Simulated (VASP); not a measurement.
# AsS5 (F-43m) in VASP: further runs

AsS5 is run at these levels: PBE; tasks: single point.

Everything below comes from runs of VASP 6.6.1. Logs are shortened: lines on timing, memory, paths and dates and some standing lists are left out, and cuts for length are marked.

## (1) The cell of the first run

It takes space group F-43m (No. 216, cubic). Conventional cell: a = 7.561 Å, b = 7.561 Å, c = 7.561 Å, α = 90.00°, β = 90.00°, γ = 90.00°. As (site symmetry -43m) has 16 S at 3.18 to 3.27 Å within 4.2 Å. S (site symmetry 3m) has 6 S at 2.34 to 3.01 Å within 3.1 Å. Within 4.1 Å of S (site symmetry -43m) lie 12 S at 3.11 Å and 4 As at 3.27 Å.

## (2) Single point, PBE

File INCAR:

```
SYSTEM = AsS5
ALGO     = Normal         ! electronic algorithm
EDIFF    = 1E-6           ! SCF threshold, eV
ENCUT    = 500            ! plane-wave cutoff, eV
GGA      = PE             ! functional
GGA_COMPAT= .False.      
ISIF     = 2              ! what is computed and relaxed
ISMEAR   = 0              ! smearing method
LASPH    = .True.         ! aspherical terms in the spheres
LCHARG   = .True.         ! write CHGCAR
LELF     = .True.         ! ELF
LREAL    = .False.        ! projectors in reciprocal space
LVHAR    = .True.       
LWAVE    = .False.        ! write WAVECAR
NBANDS   = 26             ! bands
NELM     = 120            ! most SCF steps
PREC     = Accurate       ! precision mode
SIGMA    = 0.1            ! smearing width, eV
```

File KPOINTS:

```
k-points
0
Gamma
  4 4 4
  0 0 0
```

File POSCAR:

```
AsS5
1.0
    0.0000000000      3.7805923992      3.7805923992
    3.7805923992      0.0000000000      3.7805923992
    3.7805923992      3.7805923992      0.0000000000
As S
1 5
Direct
    0.0000000000      0.0000000000      0.0000000000
    0.3905206011      0.8284381967      0.3905206011
    0.3905206011      0.3905206011      0.3905206011
    0.7500000000      0.7500000000      0.7500000000
    0.8284381967      0.3905206011      0.3905206011
    0.3905206011      0.3905206011      0.8284381967
```

Potentials or basis: VASP PAW PBE potentials, release 64 (As, S).

Started as:

```console
$ cat potpaw_PBE.64/As/POTCAR potpaw_PBE.64/S/POTCAR > POTCAR
$ mpirun -np 1 vasp_std > vasp.out
```

OUTCAR:

```text
SYSTEM = AsS5
   EDIFF = 1E-6
   ENCUT = 500
   GGA = PE
   ISIF = 2
   ISMEAR = 0
   LASPH = .True.
   LREAL = .False.
   NELM = 120
   PREC = Accurate

 ion  position               nearest neighbor table
   1  0.000  0.000  0.000-
   2  0.391  0.828  0.391-   3 2.34   5 2.34   6 2.34
   3  0.391  0.391  0.391-   2 2.34   5 2.34   6 2.34
   4  0.750  0.750  0.750-
   5  0.828  0.391  0.391-   2 2.34   3 2.34   6 2.34
   6  0.391  0.391  0.828-   2 2.34   3 2.34   5 2.34

  LATTYP: Found a face centered cubic cell.
 ALAT       =     7.5611847984

  Lattice vectors:

 A1 = (   0.0000000000,   3.7805923992,   3.7805923992)
 A2 = (   3.7805923992,   0.0000000000,   3.7805923992)
 A3 = (   3.7805923992,   3.7805923992,   0.0000000000)

Analysis of symmetry for initial positions (statically):
=====================================================================
 Subroutine PRICEL returns:
 Original cell was already a primitive cell.

 Routine SETGRP: Setting up the symmetry group for a
 face centered cubic supercell.

 Subroutine GETGRP returns: Found 24 space group operations
 (whereof 24 operations were pure point group operations)
 out of a pool of 48 trial point group operations.

The static configuration has the point symmetry T_d .

Analysis of symmetry for dynamics (positions and initial velocities):
=====================================================================
 Subroutine PRICEL returns:
 Original cell was already a primitive cell.

 Routine SETGRP: Setting up the symmetry group for a
 face centered cubic supercell.

 Subroutine GETGRP returns: Found 24 space group operations
 (whereof 24 operations were pure point group operations)
 out of a pool of 48 trial point group operations.

The dynamic configuration has the point symmetry T_d .

 Subroutine INISYM returns: Found 24 space group operations
 (whereof 24 operations are pure point group operations),
 and found     1 'primitive' translations

----------------------------------------------------------------------------------------

                                     Primitive cell

  volume of cell :     108.0711

  direct lattice vectors                    reciprocal lattice vectors
     0.000000000  3.780592399  3.780592399    -0.132254405  0.132254405  0.132254405
     3.780592399  0.000000000  3.780592399     0.132254405 -0.132254405  0.132254405
     3.780592399  3.780592399  0.000000000     0.132254405  0.132254405 -0.132254405

  length of vectors
     5.346565045  5.346565045  5.346565045     0.229071350  0.229071350  0.229071350

  position of ions in fractional coordinates (direct lattice)
     0.000000000  0.000000000  0.000000000
     0.390520601  0.828438197  0.390520601
     0.390520601  0.390520601  0.390520601
     0.750000000  0.750000000  0.750000000
     0.828438197  0.390520601  0.390520601
     0.390520601  0.390520601  0.828438197

  ion indices of the primitive-cell ions
   primitive index   ion index
                 1           1
                 2           2
                 3           3
                 4           4
                 5           5
                 6           6

----------------------------------------------------------------------------------------

 KPOINTS: k-points

Automatic generation of k-mesh.
 Grid dimensions read from file:
 generate k-points for:    4    4    4

 Generating k-lattice:

  Cartesian coordinates                     Fractional coordinates (reciprocal lattice)
    -0.033063601  0.033063601  0.033063601     0.250000000  0.000000000  0.000000000
     0.033063601 -0.033063601  0.033063601     0.000000000  0.250000000  0.000000000
     0.033063601  0.033063601 -0.033063601     0.000000000  0.000000000  0.250000000

  Length of vectors
     0.057267837  0.057267837  0.057267837

  Shift w.r.t. Gamma in fractional coordinates (k-lattice)
     0.000000000  0.000000000  0.000000000

 Subroutine IBZKPT returns following result:
 ===========================================

 Found      8 irreducible k-points:

 Following reciprocal coordinates:
            Coordinates               Weight
  0.000000  0.000000  0.000000      1.000000
  0.250000  0.000000  0.000000      8.000000
  0.500000  0.000000  0.000000      4.000000
  0.250000  0.250000  0.000000      6.000000
  0.500000  0.250000  0.000000     24.000000
 -0.250000  0.250000  0.000000     12.000000
  0.500000  0.500000  0.000000      3.000000
 -0.250000  0.500000  0.250000      6.000000
   k-points           NKPTS =      8   k-points in BZ     NKDIM =      8   number of bands    NBANDS=     26
   number of dos      NEDOS =    301   number of ions     NIONS =      6
   total plane-waves  NPLWV =  64000
   dimension x,y,z NGX =    40 NGY =   40 NGZ =   40
   dimension x,y,z NGXF=    80 NGYF=   80 NGZF=   80
   ions per type =               1   5
   NGX,Y,Z   is equivalent  to a cutoff of  12.44, 12.44, 12.44 a.u.
   NGXF,Y,Z  is equivalent  to a cutoff of  24.88, 24.88, 24.88 a.u.
 SYSTEM =  AsS5
   PREC   = accura    normal or accurate (medium, high low for compatibility)
   ISTART =      0    job   : 0-new  1-cont  2-samecut
   ICHARG =      2    charge: 1-file 2-atom 10-const
   ISPIN  =      1    spin polarized calculation?
   LNONCOLLINEAR =      F non collinear calculations
   LSORBIT =      F    spin-orbit coupling
   LASPH  =      T    aspherical Exc in radial PAW
   ENCUT  =  500.0 eV  36.75 Ry    6.06 a.u.   9.75  9.75  9.75*2*pi/ulx,y,z
   NELM   =    120;   NELMIN=  2; NELMDL= -5     # of ELM steps
   EDIFF  = 0.1E-05   stopping-criterion for ELM
   LREAL  =      F    real-space projection
   EDIFFG = 0.1E-04   stopping-criterion for IOM
   NSW    =      0    number of steps for IOM
   IBRION =     -1    ionic relax: 0-MD 1-quasi-New 2-CG
   NFREE  =      0    steps in history (QN), initial steepest desc. (CG)
   ISIF   =      2    stress and relaxation
   ISYM   =      2    0-nonsym 1-usesym 2-fastsym
   POTIM  = 0.5000    time-step for ionic-motion
   TEBEG  =    0.0;   TEEND  =   0.0 temperature during run
   PSTRESS=    0.0 pullay stress
   NELECT =      35.0000    total number of electrons
   NUPDOWN=      -1.0000    fix difference up-down
   EMIN   =  10.00;   EMAX   =-10.00  energy-range for DOS
   EFERMI =   0.00;   METHOD = LEGACY
   ISMEAR =     0;   SIGMA  =   0.10  broadening in eV -4-tet -1-fermi 0-gaus
   EFERMI_NEDOS =   21; number of points for ismear=-14 and -15
   IALGO  =     38    algorithm
   IMIX   =      4    mixing-type and parameters
     AMIX     =   0.40;   BMIX     =  1.00
     AMIX_MAG =   1.60;   BMIX_MAG =  1.00
  volume/ion in A,a.u.               =      18.01       121.55
  Fermi-wavevector in a.u.,A,eV,Ry     =   1.124245  2.124515 17.196770  1.263927
  Thomas-Fermi vector in A             =   2.260916
   LORBIT       =      0    0 simple, 1 ext, 2 COOP (PROOUT), +10 PAW based schemes
   GGA     = PE    functional components
   LHFCALC =     F    Hartree Fock is set to
   AEXX    =    0.0000 exact exchange contribution
   IVDW    =     0    specifies the selected vdW correction
   LEPSILON=     F    determine dielectric tensor
   LRPA    =     F    only Hartree local field effects (RPA)
 non-spin polarized calculation
 Gauss-broadening in eV      SIGMA  =   0.10
  energy-cutoff  :      500.00
  volume of cell :      108.07
 maximum number of plane-waves:      2778
 NGX is ok and might be reduce to    40
   NGX = 19   NGY = 19   NGZ = 19

 number of electron      35.0000000 magnetization

 Free energy of the ion-electron system (eV)
  ---------------------------------------------------
  ext. energy  EPLUGINS =         0.00000000
  ---------------------------------------------------
  free energy    TOTEN  =       -18.04999913 eV

  energy without entropy =      -18.01762148  energy(sigma->0) =      -18.03381031

 E-fermi :   6.3745     XC(G=0): -10.5475

 val. band max:        6.3550379502   @ k =  -0.2500   0.5000   0.2500
 cond. band min:       6.3814567375   @ k =   0.5000   0.2500   0.0000
 fundamental gap:      0.0264187873
 Fermi energy:         6.3744867827

 k-point     1 :       0.0000    0.0000    0.0000
  band No.  band energies     occupation
      1     -11.3634      2.00000
      2      -5.8312      2.00000
      3      -5.8312      2.00000
      4      -5.8312      2.00000
      5      -5.4154      2.00000
      6      -3.7546      2.00000
[... 18 lines left out ...]
     25      11.7585      0.00000
     26      14.1675      0.00000

 k-point     2 :       0.2500    0.0000    0.0000
  band No.  band energies     occupation
      1     -11.1811      2.00000
      2      -6.8220      2.00000
      3      -5.8906      2.00000
      4      -5.8906      2.00000
      5      -5.2154      2.00000
      6      -3.6273      2.00000
[... 18 lines left out ...]
     25      12.7436      0.00000
     26      14.4577      0.00000

 k-point     3 :       0.5000    0.0000    0.0000
  band No.  band energies     occupation
      1     -10.9599      2.00000
      2      -7.4991      2.00000
      3      -5.9466      2.00000
      4      -5.9466      2.00000
      5      -5.2433      2.00000
      6      -3.6930      2.00000
[... 18 lines left out ...]
     25      12.3872      0.00000
     26      13.6662      0.00000

 k-point     4 :       0.2500    0.2500    0.0000
  band No.  band energies     occupation
      1     -11.1208      2.00000
      2      -6.8627      2.00000
      3      -5.9935      2.00000
      4      -5.9935      2.00000
      5      -5.2362      2.00000
      6      -3.8872      2.00000
[... 18 lines left out ...]
     25      13.3014      0.00000
     26      13.5477      0.00000

 k-point     5 :       0.5000    0.2500    0.0000
  band No.  band energies     occupation
      1     -10.8978      2.00000
      2      -7.3381      2.00000
      3      -6.4546      2.00000
      4      -6.0477      2.00000
      5      -5.0399      2.00000
      6      -4.0066      2.00000
[... 18 lines left out ...]
     25      13.2348      0.00000
     26      13.6204      0.00000

 k-point     6 :      -0.2500    0.2500    0.0000
  band No.  band energies     occupation
      1     -10.9721      2.00000
      2      -7.1875      2.00000
      3      -6.5058      2.00000
      4      -5.9494      2.00000
      5      -4.9613      2.00000
      6      -3.8190      2.00000
[... 18 lines left out ...]
     25      13.1076      0.00000
     26      13.7141      0.00000

 k-point     7 :       0.5000    0.5000    0.0000
  band No.  band energies     occupation
      1     -10.8268      2.00000
      2      -7.4800      2.00000
      3      -6.1414      2.00000
      4      -6.1414      2.00000
      5      -5.3117      2.00000
      6      -4.4675      2.00000
[... 18 lines left out ...]
     25      13.8311      0.00000
     26      14.6561      0.00000

 k-point     8 :      -0.2500    0.5000    0.2500
  band No.  band energies     occupation
      1     -10.8205      2.00000
      2      -7.3214      2.00000
      3      -6.6147      2.00000
      4      -6.3301      2.00000
      5      -4.8929      2.00000
      6      -4.0494      2.00000
[... 18 lines left out ...]
     25      13.5730      0.00000
     26      13.7099      0.00000

------------------------ aborting loop because EDIFF is reached ----------------------------------------

  FORCE on cell =-STRESS in cart. coord.  units (eV):
  Direction    XX          YY          ZZ          XY          YZ          ZX
  --------------------------------------------------------------------------------------
  -------------------------------------------------------------------------------------
  Total       -0.0679635     -0.0679635     -0.0679635     -0.0000000      0.0000000      0.0000000
  in kB       -1.0075737     -1.0075737     -1.0075737     -0.0000000      0.0000000      0.0000000
  external PRESSURE =      -1.0075737 kB  Pullay stress =       0.0000000 kB

 VOLUME and BASIS-vectors are now :
 -----------------------------------------------------------------------------
  energy-cutoff  :      500.00
  volume of cell :      108.07
      direct lattice vectors                 reciprocal lattice vectors
     0.000000000  3.780592399  3.780592399    -0.132254405  0.132254405  0.132254405
     3.780592399  0.000000000  3.780592399     0.132254405 -0.132254405  0.132254405
     3.780592399  3.780592399  0.000000000     0.132254405  0.132254405 -0.132254405

 POSITION                                       TOTAL-FORCE (eV/Angst)
 -----------------------------------------------------------------------------------
      0.00000      0.00000      0.00000        -0.000000     -0.000000     -0.000000
      4.60839      2.95280      4.60839        -0.028699      0.028699     -0.028699
      2.95280      2.95280      2.95280         0.028699      0.028699      0.028699
      5.67089      5.67089      5.67089        -0.000000     -0.000000     -0.000000
      2.95280      4.60839      4.60839         0.028699     -0.028699     -0.028699
      4.60839      4.60839      2.95280        -0.028699     -0.028699      0.028699
 -----------------------------------------------------------------------------------
    total drift:                                0.000000      0.000000      0.000000

  FREE ENERGIE OF THE ION-ELECTRON SYSTEM (eV)
  ---------------------------------------------------
  free  energy   TOTEN  =       -18.0499991323 eV

  energy  without entropy=      -18.0176214791  energy(sigma->0) =      -18.03381031
```

It took 25 s on 1 thread of Intel Xeon 6975P-C, shared host; peak memory 0.23 GiB.

Results:

```
Free energy   : -18.0500 eV
Pressure      : -0.1 GPa
Largest force : 0.050 eV/Å
```

Forces on the atoms (eV/Å):
```
As   0.000  0.000  0.000
S   -0.029  0.029 -0.029
S    0.029  0.029  0.029
S    0.000  0.000  0.000
S    0.029 -0.029 -0.029
S   -0.029 -0.029  0.029
```

Levels at points of the mesh, in eV from the Fermi level:
```tsv
k point	band 13	band 14	band 15	band 16	band 17	band 18	band 19	band 20	band 21	band 22
(0.00, 0.00, 0.00)	-2.60	-2.60	-2.60	0.47	0.47	0.47	1.26	1.26	1.26	3.56
(0.50, 0.00, 0.00)	-2.31	-2.31	-1.62	-0.85	-0.20	-0.20	0.79	1.31	1.42	1.42
(0.50, 0.50, 0.00)	-2.84	-2.84	-1.66	-1.20	-0.98	-0.11	-0.11	0.75	0.86	0.86
```

## (3) Single point, PBE

This run uses another cell than the first one, of 22.29 Å³/atom, 1.237 times its volume.

File INCAR:

```
  PREC = Accurate
  ENCUT = 500
  EDIFF = 1E-6
  ISMEAR = 0
  SIGMA = 0.1
  LREAL = F
  LASPH = T
  NELM = 120
  ALGO = Normal
  ISIF = 2
  LWAVE = F
  LCHARG = F
  GGA = PE
  NBANDS = 26
  GGA_COMPAT = F
```

File KPOINTS:

```
Automatic mesh
0
Gamma
  4 4 4
```

File POSCAR:

```
AsS5
1.0
    0.0000000000      4.0587123800      4.0587123800
    4.0587123800      0.0000000000      4.0587123800
    4.0587123800      4.0587123800      0.0000000000
As S
1 5
Direct
    0.0000000000      0.0000000000      0.0000000000
    0.3760471500      0.8718585400      0.3760471500
    0.3760471500      0.3760471500      0.3760471500
    0.7500000000      0.7500000000      0.7500000000
    0.8718585400      0.3760471500      0.3760471500
    0.3760471500      0.3760471500      0.8718585400
```

Potentials or basis: VASP PAW PBE potentials, release 64 (As, S).

Started as:

```console
$ cat potpaw_PBE.64/As/POTCAR potpaw_PBE.64/S/POTCAR > POTCAR
$ mpirun -np 1 vasp_std > vasp.out
```

Wall time 38 s (1 thread of Intel Xeon 6975P-C, shared host); peak memory 0.24 GiB.

Results (log left out):

| Property | Result |
| --- | --- |
| Free energy | -16.5029 eV |
| Pressure | -10.4 GPa |
| Largest force | 0.228 eV/Å |

Forces on the atoms (eV/Å):
```
As   0.000  0.000  0.000
S   -0.132  0.132 -0.132
S    0.132  0.132  0.132
S    0.000  0.000  0.000
S    0.132 -0.132 -0.132
S   -0.132 -0.132  0.132
```

Levels at points of the mesh, in eV from the Fermi level:
```tsv
k point	band 13	band 14	band 15	band 16	band 17	band 18	band 19	band 20	band 21	band 22
(0.00, 0.00, 0.00)	-1.78	-1.78	-1.78	0.64	0.64	0.64	0.91	0.91	0.91	2.47
(0.50, 0.00, 0.00)	-1.86	-1.79	-1.79	-1.16	-0.05	-0.05	0.49	0.94	1.14	1.14
(0.50, 0.50, 0.00)	-1.67	-1.67	-1.52	-1.36	-0.38	-0.01	-0.01	0.23	0.66	0.66
```
